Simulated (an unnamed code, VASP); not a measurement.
## One calculation of NaS6, two programs

INCAR

```
SYSTEM = NaS6
  ALGO = Normal
  EDIFF = 1E-7
  EDIFFG = -0.04
  ENCUT = 600
  GGA = PE
  IBRION = 2
  ISIF = 3
  ISMEAR = 0
  LASPH = .TRUE.
  LCHARG = .FALSE.
  LREAL = .FALSE.
  LWAVE = .FALSE.
  NELM = 60
  NSW = 90
  PREC = Accurate
  SIGMA = 0.1
```

File KPOINTS:

```
k-points
0
G
  4 4 4
  0 0 0
```

Contents of POSCAR:

```
NaS6
1.0
    0.0000000000      4.4205828600      4.4205828600
    4.4205828600      0.0000000000      4.4205828600
    4.4205828600      4.4205828600      0.0000000000
Na S
1 6
Direct
    0.5000000000      0.5000000000      0.5000000000
    0.5000000000      0.0000000000      0.0000000000
    0.0000000000      0.5000000000      0.5000000000
    0.0000000000      0.5000000000      0.0000000000
    0.5000000000      0.0000000000      0.5000000000
    0.0000000000      0.0000000000      0.5000000000
    0.5000000000      0.5000000000      0.0000000000
```

Input for the unnamed code:

```yaml
crystal:
  lattice:
    - [0.0, 4.42058286, 4.42058286]
    - [4.42058286, 0.0, 4.42058286]
    - [4.42058286, 4.42058286, 0.0]
  atoms:
    - { symbol: Na, position: [0.5, 0.5, 0.5] }
    - { symbol: S, position: [0.5, 0.0, 0.0] }
    - { symbol: S, position: [0.0, 0.5, 0.5] }
    - { symbol: S, position: [0.0, 0.5, 0.0] }
    - { symbol: S, position: [0.5, 0.0, 0.5] }
    - { symbol: S, position: [0.0, 0.0, 0.5] }
    - { symbol: S, position: [0.5, 0.5, 0.0] }
basis:
  ecutwfc: 420
kpoints:
  mp_grid: { grid: [4, 4, 4] }
hamiltonian:
  xc: pbe
scf:
  occupations: { method: gaussian, width: 0.1 }
  lower_state_search: "off"
output:
  forces: true
  stress: true
  eigenvalues: true
relax:
  adjacent_minimum: "off"
  f_tol: 0.04
  max_steps: 70
  cell: { stress_tol: 0.4 }
```

Alike in both runs: task relaxation of cell and atoms; functional PBE; k mesh 4 × 4 × 4; occupations gaussian, width 0.1 eV; no spin polarisation.

```csv
,VASP,unnamed code
version,VASP 6.6.1,unnamed code
potentials or method,"VASP PAW PBE potentials, release 64 (Na_pv, S), cutoff 600 eV","scalar-relativistic, plane waves, PAW"
valence electrons in the cell,43,45
```

The unnamed code gave:

* gap on the k mesh at the Fermi level, each at its own relaxed structure (eV): none
* relaxed volume (Å³/atom): 18.14
* relaxed cell length with the largest relative difference (Å): 5.642

Question: Estimate VASP's values.

Answer: gap on the k mesh at the Fermi level, each at its own relaxed structure (eV): none; relaxed volume (Å³/atom): 18.06; relaxed cell length with the largest relative difference (Å): 5.633.

A gap of «none» marks a metal or a gap that the smearing closes. VASP's potentials hold 43 valence electrons a cell and the unnamed code's 45, so a difference there can come from the potentials and not from the codes.

Noted on VASP's run: the volume moved by over 15 %.

Cost of the runs:

|  | unnamed code | VASP |
| --- | --- | --- |
| wall time | 11 s | not given |
| run on | 1 thread | 1 core |
| processor | Arm Neoverse V1 | Intel Xeon 6975P-C (Granite Rapids) |
| launch command | `dft run input.yaml --threads 1 --pin off --max-ram 2048MiB --backend cpu --events-out ev --progress --plain --runs-dir out` | `mpirun -np 1 vasp_std > vasp.out` |

Each time is that of a single run on a shared host, so it is rough. The unnamed code's time covers its whole relaxation, of 4 steps. The unnamed code was a development build.
